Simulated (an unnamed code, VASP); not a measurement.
**Hg in VASP and in the unnamed code**

```
Hg
1.0
    -1.81479    1.81479    1.81541
     1.81479   -1.81479    1.81541
     1.81479    1.81479   -1.81541
Hg
1
Cartesian
  0.0000 0.0000 1.8154
```

Alike in both runs: functional PBEsol; k mesh 16 × 16 × 16; occupations gaussian, width 0.1 eV; no spin polarisation.

The unnamed code relaxed the structure, and its values are those at the end. VASP's run is a single point on that final structure, the one shown.

|  | VASP | unnamed code |
| --- | --- | --- |
| version | VASP 6.6.1 | unnamed code |
| potentials or method | VASP PAW PBE potentials, release 64 (Hg) | scalar-relativistic, plane waves, PAW |
| plane-wave cutoff (eV) | 520 | 420 |
| valence electrons in the cell | 12 | 20 |

```csv
,VASP,unnamed code,unnamed code less VASP
gap on the k mesh at the Fermi level (eV),none,none,-
pressure (GPa),0.3,0.0,-0.32
```

VASP's potentials were made for PBE, not for PBEsol. A gap of «none» marks a metal or a gap that the smearing closes. With one functional, cell and mesh, what is left measures potentials, basis and numerics. VASP's potentials hold 12 valence electrons a cell and the unnamed code's 20, so a difference there can come from the potentials and not from the codes.

Spin-orbit coupling is off throughout.
